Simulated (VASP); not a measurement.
HfMg3: vibrations by perturbation theory with PBE

Crystal: HfMg3.

```
Mg Hf
1.0
     4.43338    0.00000    0.00000
     0.00000    4.43338    0.00000
     0.00000    0.00000    4.43338
Mg Hf
3 1
Direct
  0.50000 0.50000 0.00000
  0.50000 0.00000 0.50000
  0.00000 0.50000 0.50000
  0.00000 0.00000 0.00000
```

- Program: VASP 6.6.1
- Task: vibrations by perturbation theory
- Functional: PBE
- Potentials or basis: VASP PAW PBE potentials, release 64 (Mg, Hf_pv)
- Cutoff: 600 eV
- k mesh: 6 × 6 × 6
- Occupations: fermi-dirac, width 0.15 eV
- Spin: no spin polarisation
- Dipole correction: no
- Further INCAR settings: ALGO = Normal; EDIFF = 1e-08; IBRION = 8; NSW = 1

```yaml
Highest_phonon_frequency_at_Γ: 263 cm⁻¹
```

Phonon frequencies in cm⁻¹ (negative: imaginary):
```
              q point                                frequencies
(0.000, 0.000, 0.000)  0 0 0 173 173 173 228 228 228 263 263 263
```

Wall time 4.1 min on 1 thread of Intel(R) Xeon(R) Processor (Emerald Rapids), on a shared host, peak memory 0.39 GiB.
